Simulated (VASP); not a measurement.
# Ni (P6_3/mmc) in VASP: further runs

Runs on Ni. Level: LDA. Tasks: single point.

Program: VASP 6.6.1. These are calculated values, not measurements. Logs are shortened: lines on timing, memory, paths and dates and some standing lists are left out, and cuts for length are marked.

### Step 1. The cell of the first run

The structure is hexagonal, space group P6_3/mmc (No. 194). The conventional cell has a = 2.351 Å, b = 2.351 Å, c = 7.704 Å, α = 90.00°, β = 90.00°, γ = 120.00°. Ni (site symmetry -3m) has 12 Ni at 2.35 to 2.36 Å within 3.1 Å. Ni (site symmetry -6m2) has 12 Ni at 2.35 to 2.36 Å within 3.1 Å.

This isn't the form of Ni at room conditions, which is fcc.

### Step 2. Single point, LDA (9.22 Å³/atom)

INCAR reads:

```
SYSTEM = Ni
PREC = Accurate ; ENCUT = 520
EDIFF = 1E-6 ; ISMEAR = -1
SIGMA = 0.1 ; LREAL = .False.
LASPH = .True. ; NELM = 80
ALGO = Normal ; ISIF = 2
LWAVE = .False. ; LCHARG = .True.
LELF = .True. ; LVHAR = .True.
NBANDS = 28
```

KPOINTS reads:

```
Automatic mesh
0
Gamma
  17 17 5
  0 0 0
```

POSCAR reads:

```
Ni
1.0
    2.3514724815      0.0000000000      0.0000000000
   -1.1757362408      2.0364349053      0.0000000000
    0.0000000000      0.0000000000      7.7043314958
Ni
4
Direct
    0.0000000000      1.0000000000      0.0000000000
    1.0000000000      1.0000000000      0.5000000000
    0.3333333333      0.6666666667      0.2500000000
    0.6666666667      0.3333333333      0.7500000000
```

Potentials or basis: VASP PAW LDA potentials, release 64 (Ni).

On the command line:

```bash
> cat potpaw_LDA.64/Ni/POTCAR > POTCAR
> mpirun -np 1 vasp_std > vasp.out
```

OUTCAR:

```text
SYSTEM = Ni
   PREC = Accurate
   ENCUT = 520
   EDIFF = 1E-6
   ISMEAR = -1
   LREAL = .False.
   LASPH = .True.
   NELM = 80
   ISIF = 2

 ion  position               nearest neighbor table
   1  0.000  0.000  0.000-   3 2.36   4 2.36   4 2.36   3 2.36   4 2.36   3 2.36
   2  0.000  0.000  0.500-   3 2.36   4 2.36   4 2.36   3 2.36   4 2.36   3 2.36
   3  0.333  0.667  0.250-   1 2.36   2 2.36   1 2.36   2 2.36   1 2.36   2 2.36
   4  0.667  0.333  0.750-   1 2.36   2 2.36   1 2.36   2 2.36   1 2.36   2 2.36

  LATTYP: Found a hexagonal cell.
 ALAT       =     2.3514724815
 C/A-ratio  =     3.2763859907

  Lattice vectors:

 A1 = (   2.3514724815,   0.0000000000,   0.0000000000)
 A2 = (  -1.1757362408,   2.0364349053,   0.0000000000)
 A3 = (   0.0000000000,   0.0000000000,   7.7043314958)

Analysis of symmetry for initial positions (statically):
=====================================================================
 Subroutine PRICEL returns:
 Original cell was already a primitive cell.

 Routine SETGRP: Setting up the symmetry group for a
 hexagonal supercell.

 Subroutine GETGRP returns: Found 24 space group operations
 (whereof 12 operations were pure point group operations)
 out of a pool of 24 trial point group operations.

The static configuration has the point symmetry D_3d.
 The point group associated with its full space group is D_6h.

Analysis of symmetry for dynamics (positions and initial velocities):
=====================================================================
 Subroutine PRICEL returns:
 Original cell was already a primitive cell.

 Routine SETGRP: Setting up the symmetry group for a
 hexagonal supercell.

 Subroutine GETGRP returns: Found 24 space group operations
 (whereof 12 operations were pure point group operations)
 out of a pool of 24 trial point group operations.

The dynamic configuration has the point symmetry D_3d.
 The point group associated with its full space group is D_6h.

 Subroutine INISYM returns: Found 24 space group operations
 (whereof 12 operations are pure point group operations),
 and found     1 'primitive' translations

----------------------------------------------------------------------------------------

                                     Primitive cell

  volume of cell :      36.8931

  direct lattice vectors                    reciprocal lattice vectors
[... 90 lines left out ...]
   NELM   =     80;   NELMIN=  2; NELMDL= -5     # of ELM steps
   EDIFF  = 0.1E-05   stopping-criterion for ELM
   LREAL  =      F    real-space projection
   EDIFFG = 0.1E-04   stopping-criterion for IOM
   NSW    =      0    number of steps for IOM
   IBRION =     -1    ionic relax: 0-MD 1-quasi-New 2-CG
   NFREE  =      0    steps in history (QN), initial steepest desc. (CG)
   ISIF   =      2    stress and relaxation
   ISYM   =      2    0-nonsym 1-usesym 2-fastsym
   POTIM  = 0.5000    time-step for ionic-motion
   TEBEG  =    0.0;   TEEND  =   0.0 temperature during run
   PSTRESS=    0.0 pullay stress
   NELECT =      40.0000    total number of electrons
   NUPDOWN=      -1.0000    fix difference up-down
   EMIN   =  10.00;   EMAX   =-10.00  energy-range for DOS
   EFERMI =   0.00;   METHOD = LEGACY
   ISMEAR =    -1;   SIGMA  =   0.10  broadening in eV -4-tet -1-fermi 0-gaus
   EFERMI_NEDOS =   21; number of points for ismear=-14 and -15
   IALGO  =     38    algorithm
   IMIX   =      4    mixing-type and parameters
     AMIX     =   0.40;   BMIX     =  1.00
     AMIX_MAG =   1.60;   BMIX_MAG =  1.00
  volume/ion in A,a.u.               =       9.22        62.24
  Fermi-wavevector in a.u.,A,eV,Ry     =   1.681821  3.178180 38.484363  2.828521
  Thomas-Fermi vector in A             =   2.765309
   LORBIT       =      0    0 simple, 1 ext, 2 COOP (PROOUT), +10 PAW based schemes
   GGA     = CA    functional components
   LHFCALC =     F    Hartree Fock is set to
   AEXX    =    0.0000 exact exchange contribution
   IVDW    =     0    specifies the selected vdW correction
   LEPSILON=     F    determine dielectric tensor
   LRPA    =     F    only Hartree local field effects (RPA)
 non-spin polarized calculation
  energy-cutoff  :      520.00
  volume of cell :       36.89
 maximum number of plane-waves:      1020
 NGX is ok and might be reduce to    18
   NGX =  9   NGY =  9   NGZ = 29

 number of electron      40.0000063 magnetization

 Free energy of the ion-electron system (eV)
  ---------------------------------------------------
  ext. energy  EPLUGINS =         0.00000000
  ---------------------------------------------------
  free energy    TOTEN  =       -26.08238970 eV

  energy without entropy =      -25.76685028  energy(sigma->0) =      -25.92461999

 E-fermi :  11.5097     XC(G=0): -14.6192

 val. band max:       11.5046914736   @ k =   0.3529   0.0588   0.2000
 cond. band min:      11.5097141323   @ k =   0.2353   0.0000   0.0000
 fundamental gap:      0.0050226587
 Fermi energy:        11.5096577497

 k-point     1 :       0.0000    0.0000    0.0000
  band No.  band energies     occupation
      1       1.4384      2.00000
      2       3.9203      2.00000
      3       3.9212      2.00000
      4       6.0011      2.00000
      5       8.6078      2.00000
      6       8.6460      2.00000
[... 733 lines left out ...]
     27      25.6164      0.00000
     28      27.4837      0.00000

 [... further k-points ...]

------------------------ aborting loop because EDIFF is reached ----------------------------------------

  FORCE on cell =-STRESS in cart. coord.  units (eV):
  Direction    XX          YY          ZZ          XY          YZ          ZX
  --------------------------------------------------------------------------------------
  -------------------------------------------------------------------------------------
  Total        5.8867040      5.8867040      5.8854054     -0.0000000      0.0000000      0.0000000
  in kB      255.6450508    255.6450508    255.5886555     -0.0000000      0.0000000      0.0000000
  external PRESSURE =     255.6262524 kB  Pullay stress =       0.0000000 kB

 VOLUME and BASIS-vectors are now :
 -----------------------------------------------------------------------------
  energy-cutoff  :      520.00
  volume of cell :       36.89
      direct lattice vectors                 reciprocal lattice vectors
     2.351472482  0.000000000  0.000000000     0.425265449  0.245527121  0.000000000
    -1.175736241  2.036434905  0.000000000     0.000000000  0.491054243  0.000000000
     0.000000000  0.000000000  7.704331496     0.000000000  0.000000000  0.129797115

 POSITION                                       TOTAL-FORCE (eV/Angst)
 -----------------------------------------------------------------------------------
      0.00000      0.00000      0.00000         0.000000      0.000000      0.000000
      0.00000      0.00000      3.85217        -0.000000      0.000000      0.000000
     -0.00000      1.35762      1.92608         0.000000     -0.000000     -0.000000
      1.17574      0.67881      5.77825        -0.000000      0.000000      0.000000
 -----------------------------------------------------------------------------------
    total drift:                                0.000000     -0.000000      0.000000

  FREE ENERGIE OF THE ION-ELECTRON SYSTEM (eV)
  ---------------------------------------------------
  free  energy   TOTEN  =       -26.0823896974 eV

  energy  without entropy=      -25.7668502764  energy(sigma->0) =      -25.92461999
```

OSZICAR:

```text
N       E                     dE             d eps       ncg     rms          rms(c)
DAV:   1     0.255152596191E+03    0.25515E+03   -0.17962E+04  5744   0.215E+03
DAV:   2    -0.147355458504E+02   -0.26989E+03   -0.25873E+03  5544   0.363E+02
DAV:   3    -0.302400391310E+02   -0.15504E+02   -0.14989E+02  5864   0.118E+02
DAV:   4    -0.304913521784E+02   -0.25131E+00   -0.25103E+00  6104   0.157E+01
DAV:   5    -0.305000394534E+02   -0.86873E-02   -0.86868E-02  7088   0.237E+00    0.242E+01
DAV:   6    -0.269977562456E+02    0.35023E+01   -0.26159E+01  6000   0.828E+01    0.103E+01
DAV:   7    -0.265583747870E+02    0.43938E+00   -0.66637E+00  6208   0.465E+01    0.108E+01
DAV:   8    -0.270900685847E+02   -0.53169E+00   -0.11348E+01  6432   0.643E+01    0.132E+01
DAV:   9    -0.260846828072E+02    0.10054E+01   -0.25215E+00  6912   0.343E+01    0.110E+00
DAV:  10    -0.260842386439E+02    0.44416E-03   -0.11838E-01  6152   0.362E+00    0.505E-01
DAV:  11    -0.260831700788E+02    0.10686E-02   -0.41794E-03  6792   0.733E-01    0.321E-01
DAV:  12    -0.260826220840E+02    0.54799E-03   -0.38243E-04  7328   0.249E-01    0.202E-01
DAV:  13    -0.260823946090E+02    0.22747E-03   -0.61299E-04  6516   0.422E-01    0.402E-02
DAV:  14    -0.260823921866E+02    0.24225E-05   -0.12039E-04  6856   0.160E-01    0.241E-02
DAV:  15    -0.260823900866E+02    0.21000E-05   -0.20334E-05  5800   0.748E-02    0.786E-03
DAV:  16    -0.260823896974E+02    0.38924E-06   -0.25509E-06  3920   0.229E-02
   1 F= -.26082390E+02 E0= -.25924620E+02  d E =-.315539E+00
```

stdout:

```text
POSCAR found type information on POSCAR Ni
 POSCAR found :  1 types and       4 ions
 scaLAPACK will be used
 LDA part: xc-table for (Slater(with rela. corr.)+CA(PZ))
 , standard interpolation
 POSCAR, INCAR and KPOINTS ok, starting setup
 FFT: planning ... GRIDC
 FFT: planning ... GRID_SOFT
 FFT: planning ... GRID
 WAVECAR not read
 entering main loop
```

Run time: 1.7 min. Hardware: 1 thread of Intel Xeon Platinum 8259CL at 2.50GHz (Skylake/Cascade Lake), shared host; peak memory 0.19 GiB.

What came out:

```
Free energy            : -26.0824 eV
Pressure               : 25.6 GPa
Band gap on the k mesh : zero (bands 20 and 21 overlap by 0.73 eV)
```

Levels at points of the mesh, in eV from the Fermi level:
| k point | band 16 | band 17 | band 18 | band 19 | band 20 | band 21 | band 22 | band 23 | band 24 | band 25 |
| --- | --- | --- | --- | --- | --- | --- | --- | --- | --- | --- |
| (0.00, 0.00, 0.00) | -1.23 | -1.23 | -0.86 | -0.86 | -0.56 | -0.56 | -0.49 | -0.10 | -0.10 | 7.26 |

Caveat: the cell stands under pressure; the run has no spin polarisation.

### Step 3. Single point, LDA (9.62 Å³/atom)

This run uses another cell than the first one, of 9.62 Å³/atom.

INCAR reads:

```
SYSTEM = Ni
  ALGO = Normal
  EDIFF = 1E-7
  ENCUT = 520
  GGA = CA
  ISIF = 2
  ISMEAR = -1
  LASPH = .TRUE.
  LCHARG = .FALSE.
  LREAL = .FALSE.
  LWAVE = .FALSE.
  NBANDS = 28
  NELM = 60
  PREC = Accurate
  SIGMA = 0.1
```

KPOINTS reads:

```
k-points
0
G
  17 17 5
  0 0 0
```

POSCAR reads:

```
Ni
1.0
    2.3850694847      0.0000000000      0.0000000000
   -1.1925347423      2.0655307635      0.0000000000
    0.0000000000      0.0000000000      7.8144082463
Ni
4
Direct
    0.0000000000      1.0000000000      0.0000000000
    1.0000000000      1.0000000000      0.5000000000
    0.3333333333      0.6666666667      0.2500000000
    0.6666666667      0.3333333333      0.7500000000
```

Potentials or basis: VASP PAW LDA potentials, release 64 (Ni).

On the command line:

```bash
> cat potpaw_LDA.64/Ni/POTCAR > POTCAR
> mpirun -np 1 vasp_std > vasp.out
```

Run time: 1.7 min. Hardware: 1 thread of Intel Xeon Platinum 8259CL at 2.50GHz (Skylake/Cascade Lake), shared host; peak memory 0.19 GiB.

The run converged. Its results:

```
Free energy            : -26.2644 eV
Pressure               : 11.3 GPa
Band gap on the k mesh : zero (bands 20 and 21 overlap by 0.68 eV)
```

Levels at points of the mesh, in eV from the Fermi level:
```
           k point  band 17  band 18  band 19  band 20  band 21  band 22  band 23  band 24
(0.00, 0.00, 0.00)    -1.16    -0.81    -0.81    -0.53    -0.53    -0.40    -0.09    -0.09
```

Caveat: the cell stands under pressure; the run has no spin polarisation. Spin polarisation is off, so any magnetic state and its effect on volume and gap are missing.

(Continued in part 2 of 2.)
